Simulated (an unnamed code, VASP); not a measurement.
## Mn in VASP and in the unnamed code

```xyz
2
Lattice="0.0000 2.5204 2.5204 2.5204 0.0000 2.5204 2.5204 2.5204 0.0000" Properties=species:S:1:pos:R:3 pbc="T T T"
Mn    0.6301    0.6301    0.6301
Mn    4.4107    4.4107    4.4107
```

Alike in both runs: task single point; functional PBEsol; k mesh 12 × 12 × 12; occupations fermi-dirac, width 0.05 eV; collinear spin.

```csv
,VASP,unnamed code
version,VASP 6.6.1,unnamed code
potentials or method,"VASP PAW PBE potentials, release 64 (Mn_pv)","plane waves (420 eV) with PAW, scalar-relativistic"
plane-wave cutoff (eV),520,420
valence electrons in the cell,26,30
```

The unnamed code gave:

* pressure (GPa): -2.8
* net moment per atom (μB): 0.00
* size of the moment on the site where the two differ most (μB): 1.74

Problem. Estimate VASP's values.

Solution. Pressure (GPa): -2.4; net moment per atom (μB): 0.00; size of the moment on the site where the two differ most (μB): 1.90.

VASP's potentials were made for PBE, not for PBEsol, and the unnamed code warns of the same on its side. Site moments also hang on the region over which each program counts them. VASP's potentials hold 26 valence electrons a cell and the unnamed code's 30, so a difference there can come from the potentials and not from the codes.
